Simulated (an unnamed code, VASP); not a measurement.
**LiNbO: VASP beside the unnamed code**

The input INCAR:

```
SYSTEM = LiNbO
PREC = Accurate ; ENCUT = 600
EDIFF = 1E-7 ; ISMEAR = 0
SIGMA = 0.1 ; LREAL = .FALSE.
LASPH = .TRUE. ; NELM = 60
ALGO = Normal ; ISIF = 3
LWAVE = .FALSE. ; LCHARG = .FALSE.
GGA = PE ; IBRION = 2
NSW = 90 ; EDIFFG = -0.04
```

Contents of KPOINTS:

```
regular mesh
0
G
  6 6 4
  0 0 0
```

Contents of POSCAR:

```
LiNbO
1.0
    2.8500605500      0.0000000000      0.0000000000
    0.0000000000      2.8500605500      0.0000000000
    0.0000000000      0.0000000000      4.0034787200
Li Nb O
1 1 1
Direct
    0.0000000000      0.0000000000      0.0000000000
    0.5000000000      0.5000000000      0.0000000000
    0.5000000000      0.5000000000      0.5000000000
```

Input for the unnamed code:

```yaml
crystal:
  lattice:
    - [2.85006055, 0.0, 0.0]
    - [0.0, 2.85006055, 0.0]
    - [0.0, 0.0, 4.00347872]
  atoms:
    - { symbol: Li, position: [0.0, 0.0, 0.0] }
    - { symbol: Nb, position: [0.5, 0.5, 0.0] }
    - { symbol: O, position: [0.5, 0.5, 0.5] }
basis:
  ecutwfc: 420
kpoints:
  mp_grid: { grid: [6, 6, 4] }
hamiltonian:
  xc: pbe
scf:
  occupations: { method: gaussian, width: 0.1 }
  lower_state_search: "off"
output:
  forces: true
  stress: true
  eigenvalues: true
relax:
  adjacent_minimum: "off"
  f_tol: 0.04
  max_steps: 70
  cell: { stress_tol: 0.4 }
```

Change from the starting cell: species swapped into the LiHPd type (P4/mmm, No. 123).

Alike in both runs: task relaxation of cell and atoms; functional PBE; k mesh 6 × 6 × 4; occupations gaussian, width 0.1 eV; no spin polarisation.

```csv
,VASP,unnamed code
version,VASP 6.6.1,unnamed code
potentials or method,"VASP PAW PBE potentials, release 64 (Li_sv, Nb_sv, O), cutoff 600 eV","scalar-relativistic, plane waves, PAW"
valence electrons in the cell,22,22
```

The unnamed code gave:

- gap on the k mesh at the Fermi level, each at its own relaxed structure (eV): none
- relaxed volume (Å³/atom): 19.37
- relaxed cell length with the largest relative difference (Å): 3.872

**Question.** Estimate VASP's values.

**Answer.** gap on the k mesh at the Fermi level, each at its own relaxed structure (eV): none; relaxed volume (Å³/atom): 17.35; relaxed cell length with the largest relative difference (Å): 3.664.

A gap of «none» marks a metal or a gap that the smearing closes. One of these differences is far larger than is usual between the two programs; its cause wasn't traced.

The k mesh is coarse, so the values compare programs but aren't converged. Noted on VASP's run: the cutoff is short for stress, so the pressure is rough; the volume moved by over 15 %.

Time and hardware:

|  | VASP | unnamed code |
| --- | --- | --- |
| wall time | not given | 52 s |
| run on | 1 core | 1 thread |
| processor | Intel Xeon 6975P-C (Granite Rapids) | Intel Xeon Platinum 8259CL (Skylake/Cascade Lake) |
| launch command | `mpirun -np 1 vasp_std > vasp.out` | `dft run input.yaml --threads 1 --pin off --max-ram 2560MiB --backend cpu --events-out ev --progress --plain --runs-dir out` |

Each time is that of a single run on a host shared with other jobs, which can slow it. The unnamed code's time covers its whole relaxation, of 14 steps. The unnamed code was a development build. These times show the scale of the cost.
